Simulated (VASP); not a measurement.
# Mg (I4/mmm) in VASP: further runs, part 2 of 2

VASP 6.6.1.

### 4 Electric field gradients, LDA (equal xx and yy strain of +1 %)

Contents of INCAR:

```
PREC = Accurate
ENCUT = 520
EDIFF = 1E-8
ISMEAR = -1
SIGMA = 0.03
LREAL = False
LASPH = True
NELM = 120
ALGO = Normal
ISIF = 2
LWAVE = False
LCHARG = False
LEFG = True
NBANDS = 7
GGA_COMPAT = False
```

Contents of KPOINTS:

```
regular mesh
0
Gamma
  16 16 16
```

Contents of POSCAR:

```
Mg
1.0
    0.0000000000      2.2666985600      2.2442560000
    2.2666985600      0.0000000000      2.2442560000
    2.2666985600      2.2666985600      0.0000000000
Mg
1
Direct
    0.0000000000      0.0000000000      0.0000000000
```

Potentials or basis: VASP PAW LDA potentials, release 64 (Mg).

Run with:

```console
$ cat potpaw_LDA.64/Mg/POTCAR > POTCAR
$ mpirun -np 1 vasp_std > vasp.out
```

OUTCAR:

```text
PREC = Accurate
   ENCUT = 520
   EDIFF = 1E-8
   ISMEAR = -1
   LREAL = False
   LASPH = True
   NELM = 120
   ISIF = 2

 ion  position               nearest neighbor table
   1  0.000  0.000  0.000-

  LATTYP: Found a body centered tetragonal cell.
 ALAT       =     3.2055958454
 C/A-ratio  =     1.4002114479

  Lattice vectors:

 A1 = (   0.0000000000,  -2.2666985600,  -2.2442560000)
[... 445 lines left out ...]
 -----------------------------------------------------------------------------------
    total drift:                               -0.000000      0.000000      0.000000

  FREE ENERGIE OF THE ION-ELECTRON SYSTEM (eV)
  ---------------------------------------------------
  free  energy   TOTEN  =        -1.7844561426 eV

  energy  without entropy=       -1.7829386790  energy(sigma->0) =       -1.78369741

 Electric field gradients (V/A^2)
---------------------------------------------------------------------
 ion       V_xx      V_yy      V_zz      V_xy      V_xz      V_yz
---------------------------------------------------------------------
   1      -0.268    -0.268     0.535    -0.000    -0.000    -0.000
---------------------------------------------------------------------

 Electric field gradients after diagonalization (V/A^2)
 (convention: |V_zz| > |V_xx| > |V_yy|)
----------------------------------------------------------------------
 ion       V_xx      V_yy      V_zz     asymmetry (V_yy - V_xx)/ V_zz
----------------------------------------------------------------------
   1      -0.268    -0.268     0.535       0.000
----------------------------------------------------------------------

           NMR quadrupolar parameters

 Cq : quadrupolar parameter    Cq=e*Q*V_zz/h
 eta: asymmetry parameters     (V_yy - V_xx)/ V_zz
 Q  : nuclear electric quadrupole moment in mb (millibarn)
----------------------------------------------------------------------
 ion       Cq(MHz)       eta       Q (mb)
----------------------------------------------------------------------
   1       0.001       0.000       1.000
----------------------------------------------------------------------
```

It used 23 s of CPU time on 1 thread of Intel(R) Xeon(R) Processor (Emerald Rapids) (shared host).

Results:

| Quantity | Value |
| --- | --- |
| Free energy | -1.7845 eV |
| Pressure | -2.3 GPa |
| Band gap on the k mesh | zero (bands 1 and 2 overlap by 2.75 eV) |
| Largest electric field gradient by atom | Mg +0.5 V/Å² |

Electric field gradients, principal values (V/Å²):
| atom | least | middle | greatest (by size) |
| --- | --- | --- | --- |
| 1 Mg | -0.268 | -0.268 | 0.535 |

Caveat: the cell differs from its parent crystal (equal xx and yy strain of +1 %); without QUAD_EFG the Cq values of the log hold for a quadrupole moment of 1 mb, not for the nuclei.

### 5 Electric field gradients, LDA (zz strain of -1 %)

Contents of INCAR:

```
PREC = Accurate ; ENCUT = 520
EDIFF = 1E-8 ; ISMEAR = -1
SIGMA = 0.03 ; LREAL = F
LASPH = T ; NELM = 120
ALGO = Normal ; ISIF = 2
LWAVE = F ; LCHARG = F
GGA = CA ; LEFG = T
NBANDS = 7 ; GGA_COMPAT = F
```

Contents of KPOINTS:

```
Automatic mesh
0
Gamma
  16 16 16
```

Contents of POSCAR:

```
Mg
1.0
    0.0000000000      2.2442560000      2.2218134400
    2.2442560000      0.0000000000      2.2218134400
    2.2442560000      2.2442560000      0.0000000000
Mg
1
Direct
    0.0000000000      0.0000000000      0.0000000000
```

Potentials or basis: VASP PAW LDA potentials, release 64 (Mg).

Run with:

```console
$ cat potpaw_LDA.64/Mg/POTCAR > POTCAR
$ mpirun -np 1 vasp_std > vasp.out
```

OUTCAR:

```text
PREC = Accurate
   ENCUT = 520
   EDIFF = 1E-8
   ISMEAR = -1
   LREAL = F
   LASPH = T
   NELM = 120
   ISIF = 2
   GGA = CA

 ion  position               nearest neighbor table
   1  0.000  0.000  0.000-

  LATTYP: Found a body centered tetragonal cell.
 ALAT       =     3.1738572726
 C/A-ratio  =     1.4000714267

  Lattice vectors:

 A1 = (   0.0000000000,  -2.2442560000,  -2.2218134400)
 A2 = (   0.0000000000,   2.2442560000,  -2.2218134400)
 A3 = (   2.2442560000,   0.0000000000,   2.2218134400)
[... 444 lines left out ...]
    total drift:                               -0.000000      0.000000      0.000000

  FREE ENERGIE OF THE ION-ELECTRON SYSTEM (eV)
  ---------------------------------------------------
  free  energy   TOTEN  =        -1.7921988419 eV

  energy  without entropy=       -1.7906393841  energy(sigma->0) =       -1.79141911

 Electric field gradients (V/A^2)
---------------------------------------------------------------------
 ion       V_xx      V_yy      V_zz      V_xy      V_xz      V_yz
---------------------------------------------------------------------
   1      -0.308    -0.308     0.616     0.000     0.000     0.000
---------------------------------------------------------------------

 Electric field gradients after diagonalization (V/A^2)
 (convention: |V_zz| > |V_xx| > |V_yy|)
----------------------------------------------------------------------
 ion       V_xx      V_yy      V_zz     asymmetry (V_yy - V_xx)/ V_zz
----------------------------------------------------------------------
   1      -0.308    -0.308     0.616       0.000
----------------------------------------------------------------------

           NMR quadrupolar parameters

 Cq : quadrupolar parameter    Cq=e*Q*V_zz/h
 eta: asymmetry parameters     (V_yy - V_xx)/ V_zz
 Q  : nuclear electric quadrupole moment in mb (millibarn)
----------------------------------------------------------------------
 ion       Cq(MHz)       eta       Q (mb)
----------------------------------------------------------------------
   1       0.001       0.000       1.000
----------------------------------------------------------------------
```

OSZICAR:

```text
N       E                     dE             d eps       ncg     rms          rms(c)
DAV:   1    -0.111271839667E+01   -0.11127E+01   -0.78357E+02  5327   0.192E+02
DAV:   2    -0.180014397722E+01   -0.68743E+00   -0.65302E+00  6440   0.113E+01
DAV:   3    -0.180262649341E+01   -0.24825E-02   -0.24815E-02  6454   0.750E-01
DAV:   4    -0.180262998468E+01   -0.34913E-05   -0.34911E-05  7329   0.211E-02
DAV:   5    -0.180262998747E+01   -0.27870E-08   -0.26888E-08  6426   0.324E-04    0.638E-01
DAV:   6    -0.179675972382E+01    0.58703E-02   -0.49080E-04  6447   0.959E-02    0.405E-01
DAV:   7    -0.179220202330E+01    0.45577E-02   -0.16965E-03  6083   0.175E-01    0.214E-02
DAV:   8    -0.179219918887E+01    0.28344E-05   -0.89105E-06  7462   0.159E-02    0.463E-03
DAV:   9    -0.179219884505E+01    0.34382E-06   -0.23592E-07  6615   0.205E-03    0.572E-04
DAV:  10    -0.179219884187E+01    0.31797E-08   -0.17549E-09  6867   0.233E-04
   1 F= -.17921988E+01 E0= -.17914191E+01  d E =-.155946E-02
```

stdout:

```text
POSCAR found type information on POSCAR Mg
 POSCAR found :  1 types and       1 ions
 scaLAPACK will be used
 LDA part: xc-table for (Slater(with rela. corr.)+CA(PZ))
 , standard interpolation
 POSCAR, INCAR and KPOINTS ok, starting setup
 FFT: planning ... GRIDC
 FFT: planning ... GRID_SOFT
 FFT: planning ... GRID
 WAVECAR not read
 entering main loop
ion   1
```

Wall time 24 s (1 thread of Intel Xeon Platinum 8259CL at 2.50GHz (Skylake/Cascade Lake), shared host); peak memory 0.17 GiB.

Results:

```yaml
Free_energy: -1.7922 eV
Pressure: -1.3 GPa
Band_gap_on_the_k_mesh: zero (bands 1 and 2 overlap by 2.77 eV)
Largest_electric_field_gradient_by_atom: Mg +0.6 V/Å²
```

Electric field gradients, principal values (V/Å²):
```csv
atom,least,middle,greatest (by size)
1 Mg,-0.308,-0.308,0.616
```

Caveat: the cell differs from its parent crystal (zz strain of -1 %); without QUAD_EFG the Cq values of the log hold for a quadrupole moment of 1 mb, not for the nuclei.

### 6 Summary

```csv
cell,gap on the mesh (eV),pressure (GPa)
"a = 3.158, b = 3.158, c = 3.142 Å, angles 60.2, 60.2, 59.7°, 1 atom",none,-1.0
"a = 3.190, b = 3.190, c = 3.206 Å, angles 59.8, 59.8, 60.3°, 1 atom",none,-2.3
"a = 3.158, b = 3.158, c = 3.174 Å, angles 59.8, 59.8, 60.3°, 1 atom",none,-1.3
```

Alike in all rows: task electric field gradients; level LDA; potentials or basis VASP PAW LDA potentials, release 64 (Mg); no spin polarisation; k mesh 16 × 16 × 16; cutoff (eV) 520; smearing fermi-dirac 0.03 eV.

Absolute energies hang on the potentials; compare differences alone.
